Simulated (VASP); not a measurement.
# NbP (I4_1md) in VASP: a series of runs

NbP is run at these levels: PBE; tasks: single point.

All numbers are computed with VASP 6.6.1; they aren't measurements. Logs are shortened: lines on timing, memory, paths and dates and some standing lists are left out, and cuts for length are marked.

## 1. The cell of the first run

Symmetry: I4_1md, No. 109, tetragonal system. The conventional cell has a = 3.347 Å, b = 3.347 Å, c = 11.428 Å, α = 90.00°, β = 90.00°, γ = 90.00°. Nb (site symmetry 2mm) has 6 P at 2.54 to 2.55 Å and 8 Nb at 3.31 to 3.35 Å within 3.4 Å. P (site symmetry 2mm) has 6 Nb at 2.54 to 2.55 Å and 8 P at 3.31 to 3.35 Å within 3.4 Å.

## 2. Single point, PBE

Contents of INCAR:

```
PREC = Accurate ; ENCUT = 520
EDIFF = 1E-6 ; ISMEAR = 0
SIGMA = 0.1 ; LREAL = False
LASPH = True ; NELM = 100
ALGO = Normal ; ISIF = 2
LWAVE = False ; LCHARG = False
GGA = PE ; NBANDS = 26
```

Contents of KPOINTS:

```
regular mesh
0
Gamma
  18 18 18
```

Contents of POSCAR:

```
NbP
1.0
   -1.6735233653      1.6735233653      5.7139826273
    1.6735233653     -1.6735233653      5.7139826273
    1.6735233653      1.6735233653     -5.7139826273
Nb P
2 2
Direct
    0.7500346790      0.7500346790      0.0000000000
    0.5000346790      1.0000346790      0.5000000000
    0.3325938960      0.3325938960      0.0000000000
    0.0825938960      0.5825938960      0.5000000000
```

Potentials or basis: VASP PAW PBE potentials, release 64 (Nb_sv, P).

The run is started by

```
cat potpaw_PBE.64/Nb_sv/POTCAR potpaw_PBE.64/P/POTCAR > POTCAR
mpirun -np 1 vasp_std > vasp.out
```

OUTCAR:

```text
PREC = Accurate
   ENCUT = 520
   EDIFF = 1E-6
   ISMEAR = 0
   LREAL = False
   LASPH = True
   NELM = 100
   ISIF = 2
   GGA = PE

 ion  position               nearest neighbor table
   1  0.750  0.750  0.000-   4 2.54   4 2.54   3 2.55   3 2.55   3 2.55   3 2.55
   2  0.500  0.000  0.500-   3 2.54   3 2.54   4 2.55   4 2.55   4 2.55   4 2.55
   3  0.333  0.333  0.000-   2 2.54   2 2.54   1 2.55   1 2.55   1 2.55   1 2.55
   4  0.083  0.583  0.500-   1 2.54   1 2.54   2 2.55   2 2.55   2 2.55   2 2.55

  LATTYP: Found a body centered tetragonal cell.
 ALAT       =     3.3470467306
 C/A-ratio  =     3.4143429042

  Lattice vectors:

 A1 = (  -1.6735233653,   1.6735233653,   5.7139826273)
 A2 = (   1.6735233653,  -1.6735233653,   5.7139826273)
 A3 = (   1.6735233653,   1.6735233653,  -5.7139826273)

Analysis of symmetry for initial positions (statically):
=====================================================================
 Subroutine PRICEL returns:
 Original cell was already a primitive cell.

 Routine SETGRP: Setting up the symmetry group for a
 body centered tetragonal supercell.

 Subroutine GETGRP returns: Found  8 space group operations
 (whereof  4 operations were pure point group operations)
 out of a pool of 16 trial point group operations.

The static configuration has the point symmetry C_2v.
 The point group associated with its full space group is C_4v.

Analysis of symmetry for dynamics (positions and initial velocities):
=====================================================================
 Subroutine PRICEL returns:
 Original cell was already a primitive cell.

 Routine SETGRP: Setting up the symmetry group for a
 body centered tetragonal supercell.

 Subroutine GETGRP returns: Found  8 space group operations
 (whereof  4 operations were pure point group operations)
 out of a pool of 16 trial point group operations.

The dynamic configuration has the point symmetry C_2v.
 The point group associated with its full space group is C_4v.

 Subroutine INISYM returns: Found  8 space group operations
 (whereof  4 operations are pure point group operations),
 and found     1 'primitive' translations

----------------------------------------------------------------------------------------

                                     Primitive cell

  volume of cell :      64.0122

  direct lattice vectors                    reciprocal lattice vectors
    -1.673523365  1.673523365  5.713982627     0.000000000  0.298770851  0.087504641
     1.673523365 -1.673523365  5.713982627     0.298770851  0.000000000  0.087504641
     1.673523365  1.673523365 -5.713982627     0.298770851  0.298770851  0.000000000

  length of vectors
     6.184735918  6.184735918  6.184735918     0.311321512  0.311321512  0.422525790

  position of ions in fractional coordinates (direct lattice)
     0.750034679  0.750034679  0.000000000
     0.500034679  0.000034679  0.500000000
     0.332593896  0.332593896  0.000000000
     0.082593896  0.582593896  0.500000000

  ion indices of the primitive-cell ions
   primitive index   ion index
                 1           1
                 2           2
                 3           3
                 4           4

----------------------------------------------------------------------------------------

 KPOINTS: regular mesh

Automatic generation of k-mesh.
 Grid dimensions read from file:
 generate k-points for:   18   18   18

 Generating k-lattice:

  Cartesian coordinates                     Fractional coordinates (reciprocal lattice)
     0.000000000  0.016598381  0.004861369     0.055555556  0.000000000 -0.000000000
     0.016598381  0.000000000  0.004861369     0.000000000  0.055555556 -0.000000000
     0.016598381  0.016598381  0.000000000     0.000000000  0.000000000  0.055555556

  Length of vectors
     0.017295640  0.017295640  0.023473655

  Shift w.r.t. Gamma in fractional coordinates (k-lattice)
     0.000000000  0.000000000  0.000000000

 Subroutine IBZKPT returns following result:
 ===========================================

 Found    480 irreducible k-points:

 Following reciprocal coordinates:
            Coordinates               Weight
  0.000000  0.000000  0.000000      1.000000
  0.055556 -0.000000  0.000000      8.000000
  0.111111 -0.000000  0.000000      8.000000
  0.166667 -0.000000  0.000000      8.000000
  0.222222 -0.000000  0.000000      8.000000
  0.277778 -0.000000  0.000000      8.000000
[... 16 lines left out ...]
 -0.277778  0.055556 -0.000000     16.000000
 -0.222222  0.055556 -0.000000     16.000000
 [... further k-points ...]
   k-points           NKPTS =    480   k-points in BZ     NKDIM =    480   number of bands    NBANDS=     26
   number of dos      NEDOS =    301   number of ions     NIONS =      4
   total plane-waves  NPLWV = 110592
   dimension x,y,z NGX =    48 NGY =   48 NGZ =   48
   dimension x,y,z NGXF=    96 NGYF=   96 NGZF=   96
   ions per type =               2   2
   NGX,Y,Z   is equivalent  to a cutoff of  12.90, 12.90, 12.90 a.u.
   NGXF,Y,Z  is equivalent  to a cutoff of  25.80, 25.80, 25.80 a.u.
 SYSTEM =  unknown system
   PREC   = accura    normal or accurate (medium, high low for compatibility)
   ISTART =      0    job   : 0-new  1-cont  2-samecut
   ICHARG =      2    charge: 1-file 2-atom 10-const
   ISPIN  =      1    spin polarized calculation?
   LNONCOLLINEAR =      F non collinear calculations
   LSORBIT =      F    spin-orbit coupling
   LASPH  =      T    aspherical Exc in radial PAW
   ENCUT  =  520.0 eV  38.22 Ry    6.18 a.u.  11.50 11.50 11.50*2*pi/ulx,y,z
   NELM   =    100;   NELMIN=  2; NELMDL= -5     # of ELM steps
   EDIFF  = 0.1E-05   stopping-criterion for ELM
   LREAL  =      F    real-space projection
   EDIFFG = 0.1E-04   stopping-criterion for IOM
   NSW    =      0    number of steps for IOM
   IBRION =     -1    ionic relax: 0-MD 1-quasi-New 2-CG
   NFREE  =      0    steps in history (QN), initial steepest desc. (CG)
   ISIF   =      2    stress and relaxation
   ISYM   =      2    0-nonsym 1-usesym 2-fastsym
   POTIM  = 0.5000    time-step for ionic-motion
   TEBEG  =    0.0;   TEEND  =   0.0 temperature during run
   PSTRESS=    0.0 pullay stress
   NELECT =      36.0000    total number of electrons
   NUPDOWN=      -1.0000    fix difference up-down
   EMIN   =  10.00;   EMAX   =-10.00  energy-range for DOS
   EFERMI =   0.00;   METHOD = LEGACY
   ISMEAR =     0;   SIGMA  =   0.10  broadening in eV -4-tet -1-fermi 0-gaus
   EFERMI_NEDOS =   21; number of points for ismear=-14 and -15
   IALGO  =     38    algorithm
   IMIX   =      4    mixing-type and parameters
     AMIX     =   0.40;   BMIX     =  1.00
     AMIX_MAG =   1.60;   BMIX_MAG =  1.00
  volume/ion in A,a.u.               =      16.00       107.99
  Fermi-wavevector in a.u.,A,eV,Ry     =   1.351310  2.553605 24.844748  1.826037
  Thomas-Fermi vector in A             =   2.478742
   LORBIT       =      0    0 simple, 1 ext, 2 COOP (PROOUT), +10 PAW based schemes
   GGA     = PE    functional components
   LHFCALC =     F    Hartree Fock is set to
   AEXX    =    0.0000 exact exchange contribution
   IVDW    =     0    specifies the selected vdW correction
   LEPSILON=     F    determine dielectric tensor
   LRPA    =     F    only Hartree local field effects (RPA)
 non-spin polarized calculation
 Gauss-broadening in eV      SIGMA  =   0.10
  energy-cutoff  :      520.00
  volume of cell :       64.01
 maximum number of plane-waves:      1741
 NGX is ok and might be reduce to    48

 number of electron      36.0000000 magnetization

 Free energy of the ion-electron system (eV)
  ---------------------------------------------------
  ext. energy  EPLUGINS =         0.00000000
  ---------------------------------------------------
  free energy    TOTEN  =       -35.32147095 eV

  energy without entropy =      -35.31949585  energy(sigma->0) =      -35.32048340

 E-fermi :  10.6457     XC(G=0): -12.0194

 val. band max:       10.6250305923   @ k =  -0.1667  -0.4444   0.1667
 cond. band min:      10.6503427977   @ k =  -0.0556  -0.4444   0.0556
 fundamental gap:      0.0253122054
 Fermi energy:        10.6457216074

 k-point     1 :       0.0000    0.0000    0.0000
  band No.  band energies     occupation
      1     -44.2890      2.00000
      2     -44.2504      2.00000
      3     -20.5565      2.00000
      4     -20.3536      2.00000
      5     -20.3536      2.00000
      6     -20.2094      2.00000
[... 18 lines left out ...]
     25      14.7266      0.00000
     26      14.7266      0.00000

 k-point     2 :       0.0556   -0.0000    0.0000
  band No.  band energies     occupation
      1     -44.2882      2.00000
      2     -44.2501      2.00000
      3     -20.5536      2.00000
      4     -20.3620      2.00000
      5     -20.3529      2.00000
      6     -20.2180      2.00000
[... 18 lines left out ...]
     25      14.7049      0.00000
     26      14.8828      0.00000

 k-point     3 :       0.1111   -0.0000    0.0000
  band No.  band energies     occupation
      1     -44.2861      2.00000
      2     -44.2493      2.00000
      3     -20.5454      2.00000
      4     -20.3859      2.00000
      5     -20.3510      2.00000
      6     -20.2415      2.00000
[... 18 lines left out ...]
     25      14.8325      0.00000
     26      15.2841      0.00000

 k-point     4 :       0.1667   -0.0000    0.0000
  band No.  band energies     occupation
      1     -44.2827      2.00000
      2     -44.2480      2.00000
      3     -20.5342      2.00000
      4     -20.4206      2.00000
      5     -20.3480      2.00000
      6     -20.2757      2.00000
[... 18 lines left out ...]
     25      15.1027      0.00000
     26      15.8028      0.00000

 k-point     5 :       0.2222   -0.0000    0.0000
  band No.  band energies     occupation
      1     -44.2784      2.00000
      2     -44.2466      2.00000
      3     -20.5278      2.00000
      4     -20.4553      2.00000
      5     -20.3444      2.00000
      6     -20.3153      2.00000
[... 18 lines left out ...]
     25      15.3425      0.00000
     26      16.3193      0.00000

 k-point     6 :       0.2778   -0.0000    0.0000
  band No.  band energies     occupation
      1     -44.2738      2.00000
      2     -44.2452      2.00000
      3     -20.5461      2.00000
      4     -20.4678      2.00000
      5     -20.3540      2.00000
      6     -20.3405      2.00000
[... 427 lines left out ...]
 k-point    21 :      -0.3889    0.0556   -0.0000
  band No.  band energies     occupation
      1     -44.2651      2.00000
      2     -44.2426      2.00000
      3     -20.6155      2.00000
      4     -20.4699      2.00000
      5     -20.3930      2.00000
      6     -20.3413      2.00000
[... 18 lines left out ...]
     25      15.1784      0.00000
     26      17.0351      0.00000

 k-point    22 :      -0.3333    0.0556   -0.0000
  band No.  band energies     occupation
      1     -44.2691      2.00000
      2     -44.2432      2.00000
      3     -20.5817      2.00000
      4     -20.4652      2.00000
      5     -20.3843      2.00000
      6     -20.3444      2.00000
[... 18 lines left out ...]
     25      15.3697      0.00000
     26      16.9358      0.00000

 k-point    23 :      -0.2778    0.0556   -0.0000
  band No.  band energies     occupation
      1     -44.2736      2.00000
      2     -44.2443      2.00000
      3     -20.5459      2.00000
      4     -20.4683      2.00000
      5     -20.3550      2.00000
      6     -20.3479      2.00000
[... 18 lines left out ...]
     25      15.5097      0.00000
     26      16.6460      0.00000

 k-point    24 :      -0.2222    0.0556   -0.0000
  band No.  band energies     occupation
      1     -44.2782      2.00000
      2     -44.2458      2.00000
      3     -20.5291      2.00000
      4     -20.4545      2.00000
      5     -20.3521      2.00000
      6     -20.3153      2.00000
[... 18 lines left out ...]
     25      15.4292      0.00000
     26      16.2107      0.00000

 [... further k-points ...]

------------------------ aborting loop because EDIFF is reached ----------------------------------------

  FORCE on cell =-STRESS in cart. coord.  units (eV):
  Direction    XX          YY          ZZ          XY          YZ          ZX
  --------------------------------------------------------------------------------------
  -------------------------------------------------------------------------------------
  Total       -0.1653070     -0.1653070     -0.1541616      0.0000000      0.0000000      0.0000000
  in kB       -4.1375120     -4.1375120     -3.8585529      0.0000000      0.0000000      0.0000000
  external PRESSURE =      -4.0445256 kB  Pullay stress =       0.0000000 kB

 VOLUME and BASIS-vectors are now :
 -----------------------------------------------------------------------------
  energy-cutoff  :      520.00
  volume of cell :       64.01
      direct lattice vectors                 reciprocal lattice vectors
    -1.673523365  1.673523365  5.713982627     0.000000000  0.298770851  0.087504641
     1.673523365 -1.673523365  5.713982627     0.298770851  0.000000000  0.087504641
     1.673523365  1.673523365 -5.713982627     0.298770851  0.298770851  0.000000000

 POSITION                                       TOTAL-FORCE (eV/Angst)
 -----------------------------------------------------------------------------------
      0.00000      0.00000      8.57137         0.000000     -0.000000     -0.002129
      0.00000      1.67352      0.00040        -0.000000      0.000000     -0.002129
      0.00000      0.00000      3.80087        -0.000000     -0.000000      0.002129
      1.67352      0.00000      0.94388        -0.000000     -0.000000      0.002129
 -----------------------------------------------------------------------------------
    total drift:                                0.000000      0.000000      0.000250

  FREE ENERGIE OF THE ION-ELECTRON SYSTEM (eV)
  ---------------------------------------------------
  free  energy   TOTEN  =       -35.3214709460 eV

  energy  without entropy=      -35.3194958518  energy(sigma->0) =      -35.32048340
```

Wall time 31 min (1 thread of Intel Xeon Platinum 8488C (Sapphire Rapids), shared host); peak memory 0.82 GiB.

What came out:

```yaml
Free_energy: -35.3215 eV
Pressure: -0.4 GPa
Band_gap_on_the_k_mesh: zero (bands 18 and 19 overlap by 0.14 eV)
```

Forces on the atoms (eV/Å):
```
Nb   0.000  0.000 -0.002
Nb   0.000  0.000 -0.002
P    0.000  0.000  0.002
P    0.000  0.000  0.002
```

Levels at points of the mesh, in eV from the Fermi level:
```
           k point  band 16  band 17  band 18  band 19  band 20  band 21
(0.00, 0.00, 0.00)    -1.70    -1.36    -1.36     0.82     1.60     2.68
(0.50, 0.00, 0.00)    -1.86    -1.51    -0.11     0.07     1.31     2.47
(0.50, 0.50, 0.00)    -2.84    -0.44    -0.44     2.97     2.97     3.08
(0.50, 0.50, 0.50)    -2.68    -0.54    -0.54     1.18     1.18     2.32
```

## 3. Single point, PBE

Contents of INCAR:

```
PREC     = Accurate       # precision mode
ENCUT    = 520            # plane-wave cutoff, eV
EDIFF    = 1E-6           # SCF threshold, eV
ISMEAR   = 0              # smearing method
SIGMA    = 0.1            # smearing width, eV
LREAL    = F              # projectors in reciprocal space
LASPH    = T              # aspherical terms in the spheres
NELM     = 100            # most SCF steps
ALGO     = Normal         # electronic algorithm
ISIF     = 2              # what is computed and relaxed
LWAVE    = F              # write WAVECAR
LCHARG   = F              # write CHGCAR
GGA      = PE             # functional
NBANDS   = 26             # bands
```

Contents of KPOINTS:

```
Automatic mesh
0
Gamma
  18 18 18
```

POSCAR is that of step 2.

Potentials or basis: VASP PAW PBE potentials, release 64 (Nb_sv, P).

The run is started by

```
cat potpaw_PBE.64/Nb_sv/POTCAR potpaw_PBE.64/P/POTCAR > POTCAR
mpirun -np 1 vasp_std > vasp.out
```

Wall time 33 min (1 thread of Intel Xeon Platinum 8488C (Sapphire Rapids), shared host); peak memory 0.82 GiB.

The run converged. Its results:

| Quantity | Value |
| --- | --- |
| Free energy | -35.3215 eV |
| Pressure | -0.4 GPa |
| Band gap on the k mesh | zero (bands 18 and 19 overlap by 0.14 eV) |

Forces in eV/Å, atoms in the order of the input:
```
Nb   0.000  0.000 -0.002
Nb   0.000  0.000 -0.002
P    0.000  0.000  0.002
P    0.000  0.000  0.002
```

Levels at points of the mesh, in eV from the Fermi level:
```csv
k point,band 14,band 15,band 16,band 17,band 18,band 19,band 20,band 21,band 22,band 23
"(0.00, 0.00, 0.00)",-2.25,-2.14,-1.70,-1.36,-1.36,0.82,1.60,2.68,3.14,3.14
"(0.50, 0.00, 0.00)",-3.24,-2.33,-1.86,-1.51,-0.11,0.07,1.31,2.47,2.64,3.27
"(0.50, 0.50, 0.00)",-4.64,-2.84,-2.84,-0.44,-0.44,2.97,2.97,3.08,3.08,4.06
"(0.50, 0.50, 0.50)",-2.72,-2.68,-2.68,-0.54,-0.54,1.18,1.18,2.32,2.32,3.61
```

The gap in the log of VASP goes by the Fermi energy; the results here count the filled bands.